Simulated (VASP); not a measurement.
# TiC (Fm-3m) in VASP: further runs

The runs below take TiC through single point, with PBE, r2SCAN.

Program: VASP 6.6.1. These are calculated values, not measurements. Logs are shortened: lines on timing, memory, paths and dates and some standing lists are left out, and cuts for length are marked.

**1. The cell of the first run**

It takes space group Fm-3m (No. 225, cubic). Conventional cell: a = 4.333 Å, b = 4.333 Å, c = 4.333 Å, α = 90.00°, β = 90.00°, γ = 90.00°. Within 2.9 Å of Ti (site symmetry m-3m) lie 6 C at 2.17 Å. C (site symmetry m-3m) has 6 Ti at 2.17 Å within 2.9 Å.

**2. Single point, PBE**

INCAR reads:

```
  ALGO = Normal
  EDIFF = 1E-6
  ENCUT = 600
  GGA = PE
  GGA_COMPAT = F
  ISIF = 2
  ISMEAR = -1
  LASPH = T
  LCHARG = F
  LREAL = F
  LWAVE = F
  NBANDS = 15
  NELM = 120
  PREC = Accurate
  SIGMA = 0.02
```

KPOINTS reads:

```
k-points
0
Gamma
  10 10 10
```

POSCAR reads:

```
TiC
1.0
    0.0000000000      2.1665044878      2.1665044878
    2.1665044878      0.0000000000      2.1665044878
    2.1665044878      2.1665044878      0.0000000000
Ti C
1 1
Direct
    0.0000000000      0.0000000000      0.0000000000
    0.5000000000      0.5000000000      0.5000000000
```

Potentials or basis: VASP PAW PBE potentials, release 64 (Ti_sv, C).

Started as:

```bash
$ cat potpaw_PBE.64/Ti_sv/POTCAR potpaw_PBE.64/C/POTCAR > POTCAR
$ mpirun -np 1 vasp_std > vasp.out
```

OUTCAR:

```text
EDIFF = 1E-6
   ENCUT = 600
   GGA = PE
   ISIF = 2
   ISMEAR = -1
   LASPH = T
   LREAL = F
   NELM = 120
   PREC = Accurate

 ion  position               nearest neighbor table
   1  0.000  0.000  0.000-   2 2.17   2 2.17   2 2.17   2 2.17   2 2.17   2 2.17
   2  0.500  0.500  0.500-   1 2.17   1 2.17   1 2.17   1 2.17   1 2.17   1 2.17

  LATTYP: Found a face centered cubic cell.
 ALAT       =     4.3330089756

  Lattice vectors:

 A1 = (   0.0000000000,   2.1665044878,   2.1665044878)
 A2 = (   2.1665044878,   0.0000000000,   2.1665044878)
 A3 = (   2.1665044878,   2.1665044878,   0.0000000000)

Analysis of symmetry for initial positions (statically):
=====================================================================
 Subroutine PRICEL returns:
 Original cell was already a primitive cell.

 Routine SETGRP: Setting up the symmetry group for a
 face centered cubic supercell.

 Subroutine GETGRP returns: Found 48 space group operations
 (whereof 48 operations were pure point group operations)
 out of a pool of 48 trial point group operations.

The static configuration has the point symmetry O_h .

Analysis of symmetry for dynamics (positions and initial velocities):
=====================================================================
 Subroutine PRICEL returns:
 Original cell was already a primitive cell.

 Routine SETGRP: Setting up the symmetry group for a
 face centered cubic supercell.

 Subroutine GETGRP returns: Found 48 space group operations
 (whereof 48 operations were pure point group operations)
 out of a pool of 48 trial point group operations.

The dynamic configuration has the point symmetry O_h .

 Subroutine INISYM returns: Found 48 space group operations
 (whereof 48 operations are pure point group operations),
 and found     1 'primitive' translations

----------------------------------------------------------------------------------------

                                     Primitive cell

  volume of cell :      20.3380

  direct lattice vectors                    reciprocal lattice vectors
     0.000000000  2.166504488  2.166504488    -0.230786506  0.230786506  0.230786506
     2.166504488  0.000000000  2.166504488     0.230786506 -0.230786506  0.230786506
     2.166504488  2.166504488  0.000000000     0.230786506  0.230786506 -0.230786506

  length of vectors
     3.063900030  3.063900030  3.063900030     0.399733953  0.399733953  0.399733953

[... 83 lines left out ...]
   NSW    =      0    number of steps for IOM
   IBRION =     -1    ionic relax: 0-MD 1-quasi-New 2-CG
   NFREE  =      0    steps in history (QN), initial steepest desc. (CG)
   ISIF   =      2    stress and relaxation
   ISYM   =      2    0-nonsym 1-usesym 2-fastsym
   POTIM  = 0.5000    time-step for ionic-motion
   TEBEG  =    0.0;   TEEND  =   0.0 temperature during run
   PSTRESS=    0.0 pullay stress
   NELECT =      16.0000    total number of electrons
   NUPDOWN=      -1.0000    fix difference up-down
   EMIN   =  10.00;   EMAX   =-10.00  energy-range for DOS
   EFERMI =   0.00;   METHOD = LEGACY
   ISMEAR =    -1;   SIGMA  =   0.02  broadening in eV -4-tet -1-fermi 0-gaus
   EFERMI_NEDOS =   21; number of points for ismear=-14 and -15
   IALGO  =     38    algorithm
   IMIX   =      4    mixing-type and parameters
     AMIX     =   0.40;   BMIX     =  1.00
     AMIX_MAG =   1.60;   BMIX_MAG =  1.00
  volume/ion in A,a.u.               =      10.17        68.62
  Fermi-wavevector in a.u.,A,eV,Ry     =   1.511281  2.855907 31.075304  2.283970
  Thomas-Fermi vector in A             =   2.621359
   LORBIT       =      0    0 simple, 1 ext, 2 COOP (PROOUT), +10 PAW based schemes
   GGA     = PE    functional components
   LHFCALC =     F    Hartree Fock is set to
   AEXX    =    0.0000 exact exchange contribution
   IVDW    =     0    specifies the selected vdW correction
   LEPSILON=     F    determine dielectric tensor
   LRPA    =     F    only Hartree local field effects (RPA)
 non-spin polarized calculation
  energy-cutoff  :      600.00
  volume of cell :       20.34
 maximum number of plane-waves:       700
   NGX = 13   NGY = 13   NGZ = 13

 number of electron      16.0000000 magnetization

 Free energy of the ion-electron system (eV)
  ---------------------------------------------------
  ext. energy  EPLUGINS =         0.00000000
  ---------------------------------------------------
  free energy    TOTEN  =       -18.70920588 eV

  energy without entropy =      -18.70874146  energy(sigma->0) =      -18.70897367

 E-fermi :   9.4484     XC(G=0): -12.6920

 val. band max:        9.4381527482   @ k =   0.1000   0.0000   0.0000
 cond. band min:       9.5474308444   @ k =   0.1000   0.1000   0.0000
 fundamental gap:      0.1092780962
 Fermi energy:         9.4483743861

 k-point     1 :       0.0000    0.0000    0.0000
  band No.  band energies     occupation
      1     -47.1961      2.00000
      2     -23.2211      2.00000
      3     -23.2211      2.00000
      4     -23.2211      2.00000
      5      -2.9903      2.00000
      6      10.0906      0.00000
      7      10.0906      0.00000
      8      10.0906      0.00000
      9      11.0777      0.00000
     10      11.0777      0.00000
     11      11.0777      0.00000
     12      11.1075      0.00000
     13      11.1075      0.00000
     14      19.8675      0.00000
[... 401 lines left out ...]
      2     -23.5765      2.00000
      3     -23.3629      2.00000
      4     -23.3481      2.00000
      5      -0.7730      2.00000
      6       5.4744      2.00000
      7       7.6121      2.00000
      8       8.6467      2.00000
      9       9.6166      0.00045
     10      12.2493      0.00000
     11      13.2251      0.00000
     12      13.4663      0.00000
     13      15.8777      0.00000
     14      22.3470      0.00000
     15      23.6801      0.00000

 [... further k-points ...]
[... 5 lines left out ...]
  --------------------------------------------------------------------------------------
  -------------------------------------------------------------------------------------
  Total        0.0146614      0.0146614      0.0146614      0.0000000      0.0000000     -0.0000000
  in kB        1.1549835      1.1549835      1.1549835      0.0000000      0.0000000     -0.0000000
  external PRESSURE =       1.1549835 kB  Pullay stress =       0.0000000 kB

 VOLUME and BASIS-vectors are now :
 -----------------------------------------------------------------------------
  energy-cutoff  :      600.00
  volume of cell :       20.34
      direct lattice vectors                 reciprocal lattice vectors
     0.000000000  2.166504488  2.166504488    -0.230786506  0.230786506  0.230786506
     2.166504488  0.000000000  2.166504488     0.230786506 -0.230786506  0.230786506
     2.166504488  2.166504488  0.000000000     0.230786506  0.230786506 -0.230786506

 POSITION                                       TOTAL-FORCE (eV/Angst)
 -----------------------------------------------------------------------------------
      0.00000      0.00000      0.00000         0.000000     -0.000000     -0.000000
      2.16650      2.16650      2.16650        -0.000000      0.000000      0.000000
 -----------------------------------------------------------------------------------
    total drift:                                0.000000     -0.000000     -0.000000

  FREE ENERGIE OF THE ION-ELECTRON SYSTEM (eV)
  ---------------------------------------------------
  free  energy   TOTEN  =       -18.7092058817 eV

  energy  without entropy=      -18.7087414561  energy(sigma->0) =      -18.70897367
```

stdout:

```text
POSCAR found type information on POSCAR TiC
 POSCAR found :  2 types and       2 ions
 scaLAPACK will be used
 LDA part: xc-table for (Slater+PW92), standard interpolation
 POSCAR, INCAR and KPOINTS ok, starting setup
 FFT: planning ... GRIDC
 FFT: planning ... GRID_SOFT
 FFT: planning ... GRID
 WAVECAR not read
 entering main loop
```

Wall time 13 s (1 thread of Intel Xeon 8481C, shared host); peak memory 0.15 GiB.

What came out:

* Free energy: -18.7092 eV
* Pressure: 0.1 GPa
* Band gap on the k mesh: zero (bands 8 and 9 overlap by 1.08 eV)

(Part 1 of 2 ends here.)

The gap in the log of VASP goes by the Fermi energy; the results here count the filled bands.